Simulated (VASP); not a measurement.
Set up this calculation in VASP 6.6.1, as the native input.

| Property | Result |
| --- | --- |
| Task | single point |
| Functional | PBE |
| Potentials or basis | VASP PAW PBE potentials, release 64 (Si) |
| Cutoff | 520 eV |
| k mesh | 4 × 4 × 4 |
| Occupations | gaussian, width 0.1 eV |
| Spin | no spin polarisation |
| Dipole correction | no |
| Further INCAR settings | ALGO = Normal; EDIFF = 1e-06; NBANDS = 31 |

The structure of Si lies in POSCAR:

```
Si
1.0
    6.4093345308      0.0000000000      0.0000000000
    0.0000000000      6.4093345308      0.0000000000
    0.0000000000      0.0000000000      5.2750723863
Si
10
Direct
    0.0450375584      0.7614542793      0.3375865148
    0.9549624416      0.2385457207      0.3375865148
    0.7385457207      0.5450375584      0.3375865148
    0.2614542793      0.4549624416      0.3375865148
    0.4549624416      0.2614542793      0.6624134852
    0.5450375584      0.7385457207      0.6624134852
    0.7614542793      0.0450375584      0.6624134852
    0.2385457207      0.9549624416      0.6624134852
    0.0000000000      0.0000000000      0.0000000000
    0.5000000000      0.5000000000      0.0000000000
```

The cell was generated, and may not be a known phase.

The input as run:

INCAR

```
PREC = Accurate
ENCUT = 520
EDIFF = 1E-6
ISMEAR = 0
SIGMA = 0.1
LREAL = False
LASPH = True
NELM = 60
ALGO = Normal
ISIF = 2
LWAVE = False
LCHARG = False
GGA = PE
NBANDS = 31
```

KPOINTS

```
regular mesh
0
Gamma
  4 4 4
```

Potentials or basis: VASP PAW PBE potentials, release 64 (Si).

Launch:

```bash
$ cat potpaw_PBE.64/Si/POTCAR > POTCAR
$ mpirun -np 1 vasp_std > vasp.out
```

It gave:

```yaml
Pressure: 0.0 GPa
Largest_force: 0.011 eV/Å
Band_gap_on_the_k_mesh: zero (bands 20 and 21 overlap by 0.36 eV)
```

Caveat: semilocal functionals underestimate gaps, and a narrow one can read as zero.

Run time: 55 s on 1 thread of Intel(R) Xeon(R) 6975P-C (Granite Rapids), on a shared host, peak memory 0.32 GiB.
